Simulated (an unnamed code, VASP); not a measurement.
**One calculation of GaSb, two programs**

```xyz
2
Lattice="-0.0245 3.0374 3.0374 3.0374 -0.0245 3.0374 3.0374 3.0374 -0.0245" Properties=species:S:1:pos:R:3 pbc="T T T"
Ga   -0.0038   -0.0038   -0.0038
Sb    1.5164    1.5164    1.5164
```

Change from the starting cell: strained cell.

Alike in both runs: functional PBEsol; k mesh 12 × 12 × 12; occupations gaussian, width 0.1 eV; no spin polarisation.

The unnamed code relaxed the structure, and its values are those at the end. VASP's run is a single point on that final structure, the one shown.

```csv
,VASP,unnamed code
version,VASP 6.6.1,unnamed code
potentials or method,"VASP PAW PBE potentials, release 64 (Ga_d, Sb), cutoff 500 eV","scalar-relativistic, plane waves, PAW"
valence electrons in the cell,18,28
```

VASP gave:

```
gap on the k mesh at the Fermi level (eV) : 0.07
least direct gap on the mesh (eV)         : 0.07
pressure (GPa)                            : 0.4
```

Task: Estimate the unnamed code's values.

Result: gap on the k mesh at the Fermi level (eV): 0.07; least direct gap on the mesh (eV): 0.07; pressure (GPa): 0.3.

VASP's potentials were made for PBE, not for PBEsol. With one functional, cell and mesh, what is left measures potentials, basis and numerics. VASP's potentials hold 18 valence electrons a cell and the unnamed code's 28, so a difference there can come from the potentials and not from the codes. The unnamed code's warnings: stress scf threshold loose.

Spin-orbit coupling is off throughout.

Cost of the runs:

|  | unnamed code | VASP |
| --- | --- | --- |
| wall time | 4.4 s | not given |
| run on | 4 threads | 1 core |
| processor | Intel Xeon 6975P-C (Granite Rapids) | Intel Xeon 6975P-C |
| launch command | `dft run input.yaml --threads 4 --pin off --max-ram 8192MiB --backend cpu --events-out ev --progress --plain --runs-dir out` | `mpirun -np 1 vasp_std > vasp.out` |

Each time is that of a single run on a shared host, so it is rough. The unnamed code's time covers its whole relaxation, of 2 steps. The unnamed code was a development build. These times show the scale of the cost.
